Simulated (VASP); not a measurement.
Ga36H3N37: single point with PBE

The system is Ga36H3N37, a slab with vacuum.

```xyz
76
Lattice="9.5670 0.0000 0.0000 0.0000 10.3700 0.0000 0.0000 0.0000 21.9441" Properties=species:S:1:pos:R:3 pbc="T T T"
Ga    1.5945    0.0000    2.5000
Ga    0.0000    2.5925    3.4206
Ga   -0.0032    0.0579    5.3000
Ga    1.5922    2.6734    6.1638
Ga    1.5571    0.0316    8.0757
Ga    0.0025    2.8120    8.7094
Ga    1.5945    5.1850    2.5000
Ga    0.0000    7.7775    3.4206
Ga   -0.0016    5.2589    5.2989
Ga    1.6134    7.8322    6.2036
Ga    1.5872    5.2606    8.1320
Ga    0.0278    7.9787    8.7403
Ga    4.7835    0.0000    2.5000
Ga    3.1890    2.5925    3.4206
Ga    3.1893    0.0693    5.2831
Ga    4.7859    2.6745    6.1647
Ga    4.8201    0.0337    8.0791
Ga    3.1884    2.8344    8.6818
Ga    4.7835    5.1850    2.5000
Ga    3.1890    7.7775    3.4206
Ga    3.1892    5.2548    5.2967
Ga    4.7639    7.8326    6.2066
Ga    4.7877    5.2627    8.1380
Ga    3.1766    7.8031    9.1049
Ga    7.9725    0.0000    2.5000
Ga    6.3780    2.5925    3.4206
Ga    6.3805    0.0576    5.3005
Ga    7.9723    2.6666    6.1728
Ga    7.9732    0.0356    8.1609
Ga    6.3759    2.8161    8.7107
Ga    7.9725    5.1850    2.5000
Ga    6.3780    7.7775    3.4206
Ga    6.3790    5.2598    5.2997
Ga    7.9757    7.8445    6.1809
Ga    7.9727    5.2351    8.1473
Ga    6.3639    7.9806    8.7174
N     1.5945    1.9547    2.5000
N     0.0000    4.5472    3.4206
N    -0.0003    1.9995    5.3261
N     1.5937    4.6130    6.1867
N     1.5996    1.9784    8.0862
N     0.0039    4.6152    8.9521
N     1.5945    7.1397    2.5000
N     0.0000    9.7322    3.4206
N     0.0059    7.1979    5.3263
N     1.6065    9.7895    6.1873
N     1.6187    7.2024    8.0711
N     0.0095    9.7989    8.9703
N     4.7835    1.9547    2.5000
N     3.1890    4.5472    3.4206
N     3.1895    2.0070    5.3248
N     4.7841    4.6149    6.1900
N     4.7797    1.9804    8.0888
N     3.1869    4.6300    8.9451
N     4.7835    7.1397    2.5000
N     3.1890    9.7322    3.4206
N     3.1901    7.1905    5.3126
N     4.7714    9.7901    6.1906
N     4.7588    7.2058    8.0842
N     3.1901    9.7707    8.9360
N     7.9725    1.9547    2.5000
N     6.3780    4.5472    3.4206
N     6.3776    1.9996    5.3264
N     7.9720    4.6117    6.1914
N     7.9713    1.9853    8.0919
N     6.3734    4.6198    8.9582
N     7.9725    7.1397    2.5000
N     6.3780    9.7322    3.4206
N     6.3735    7.1993    5.3301
N     7.9721    9.7934    6.2030
N     7.9796    7.1822    8.1042
N     6.3682    9.7966    8.9741
N     2.9387    7.3159   10.8962
H     3.0477    6.3046   11.0028
H     3.5748    7.7617   11.5579
H     3.1750   10.1203    9.8996
```

```yaml
Program: VASP 6.6.1
Task: single point
Functional: PBE
Potentials_or_basis: VASP PAW PBE potentials, release 64 (Ga_d, N, H)
Cutoff: 520 eV
k_mesh: 1 × 1 × 1
Occupations: gaussian, width 0.03 eV
Spin: no spin polarisation
Dipole_correction: no
Further_INCAR_settings: LREAL = Auto; ALGO = Normal; EDIFF = 1e-06; NBANDS = 372; NELMDL = -8
```

* Largest force: 2.413 eV/Å
* Band gap on the k mesh: 0.70 eV

Forces on the atoms (eV/Å):
```
Ga  -0.017  1.911  1.439
Ga  -0.004 -0.958 -1.323
Ga   0.004  0.002 -0.019
Ga   0.002  0.004  0.005
Ga  -0.013 -0.005  0.091
Ga  -0.003  0.027  0.100
Ga   0.000  1.927  1.429
Ga   0.021 -1.013 -1.249
Ga  -0.001 -0.001 -0.019
Ga   0.000 -0.003  0.014
Ga  -0.004 -0.012  0.100
Ga   0.001  0.021  0.093
Ga   0.016  1.912  1.436
Ga   0.002 -0.922 -1.367
Ga  -0.001 -0.002 -0.018
Ga  -0.002  0.007  0.006
Ga   0.007 -0.004  0.088
Ga  -0.003  0.029  0.095
Ga   0.000  1.926  1.428
Ga   0.003 -1.021 -1.295
Ga   0.000  0.002 -0.020
Ga  -0.001  0.001  0.006
Ga   0.002 -0.016  0.100
Ga  -0.006 -0.004  0.112
Ga   0.000  1.913  1.471
Ga   0.002 -0.960 -1.321
Ga  -0.003  0.003 -0.021
Ga  -0.001  0.003  0.007
Ga   0.006 -0.002  0.102
Ga   0.004  0.026  0.099
Ga   0.000  1.917  1.418
Ga  -0.021 -1.013 -1.235
Ga   0.000 -0.002 -0.018
Ga   0.004  0.002  0.008
Ga   0.003 -0.011  0.106
Ga   0.012  0.023  0.091
N    0.004 -0.635  0.374
N   -0.005 -0.324 -0.788
N   -0.001  0.001  0.004
N    0.000 -0.002 -0.002
N    0.000  0.000  0.055
N   -0.005 -0.022  0.036
N   -0.010 -0.613  0.351
N    0.003 -0.300 -0.771
N   -0.002  0.002  0.001
N    0.004  0.004 -0.001
N   -0.011 -0.006  0.030
N   -0.001 -0.011  0.035
N   -0.003 -0.636  0.373
N    0.002 -0.338 -0.819
N    0.000  0.000  0.003
N    0.002 -0.003 -0.002
N    0.001 -0.002  0.052
N    0.002 -0.028  0.032
N    0.015 -0.613  0.353
N    0.003 -0.303 -0.838
N    0.000  0.002 -0.001
N   -0.003  0.001  0.002
N    0.006 -0.006  0.043
N    0.004  0.024  0.035
N   -0.001 -0.639  0.364
N    0.001 -0.318 -0.779
N    0.000  0.001  0.002
N   -0.002  0.000 -0.001
N    0.000 -0.003  0.055
N    0.003 -0.022  0.037
N   -0.004 -0.608  0.369
N   -0.007 -0.300 -0.766
N    0.000  0.002  0.004
N   -0.002  0.002  0.002
N   -0.004 -0.004  0.052
N   -0.002 -0.015  0.038
N    0.027 -0.012  0.036
H   -0.016  0.001  0.032
H   -0.010  0.011  0.027
H   -0.002  0.006  0.032
```

Levels at points of the mesh, in eV from the valence-band top:
| k point | band 325 | band 326 | band 327 | band 328 | band 329 | band 330 | band 331 | band 332 |
| --- | --- | --- | --- | --- | --- | --- | --- | --- |
| (0.00, 0.00, 0.00) | -0.26 | -0.26 | -0.25 | 0.00 | 0.70 | 1.45 | 1.78 | 1.78 |

Wall time 79 min on 1 thread of AMD EPYC 7R13 (shared host), peak memory 1.8 GiB.

Caveat: the k points lie up to 0.66 Å⁻¹ apart.
